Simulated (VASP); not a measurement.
Li:

```
Li
1.0
     3.03914    0.00000    0.00000
    -1.01305    2.86533    0.00000
    -1.01305   -1.43267    2.48145
Li
1
Direct
  0.00000 0.00000 0.00000
```

```yaml
Program: VASP 6.6.1
Task: relaxation of cell and atoms
Functional: PBEsol
Potentials_or_basis: VASP PAW PBE potentials, release 64 (Li_sv)
Cutoff: 750 eV
k_mesh: 10 × 10 × 10
Occupations: fermi-dirac, width 0.05 eV
Spin: no spin polarisation
```

At the start: pressure -0.9 GPa; volume 21.61 Å³/atom.

**Question.** How do energy, volume and symmetry change on relaxing?

**Answer.** Over 3 steps the energy falls by 4.1 meV/atom and the volume is 20.16 Å³/atom (-6.7 %); space group Im-3m (No. 229, to 0.1 Å) before and after.

The path:
```tsv
step	energy change (eV)	largest force (eV/Å)	pressure (GPa)	volume (Å³)
1	0.0000	0.0000	-0.88	21.61
2	-0.0018	0.0000	-0.67	21.24
3	-0.0041	0.0000	0.01	20.16
```

Final structure:
```
Li
1.0
     2.96978    0.00000    0.00000
    -0.98993    2.79993    0.00000
    -0.98993   -1.39997    2.42481
Li
1
Direct
  0.00000 0.00000 0.00000
```

Caveat: the PAW data sets were made with another functional, which shifts forces and pressure a little.

The PBEsol cell relaxation behind this took 14 s on one MPI rank of Intel Xeon (Emerald Rapids). Command: `mpirun -np 1 vasp_std > vasp.out`. The host was shared with other jobs.
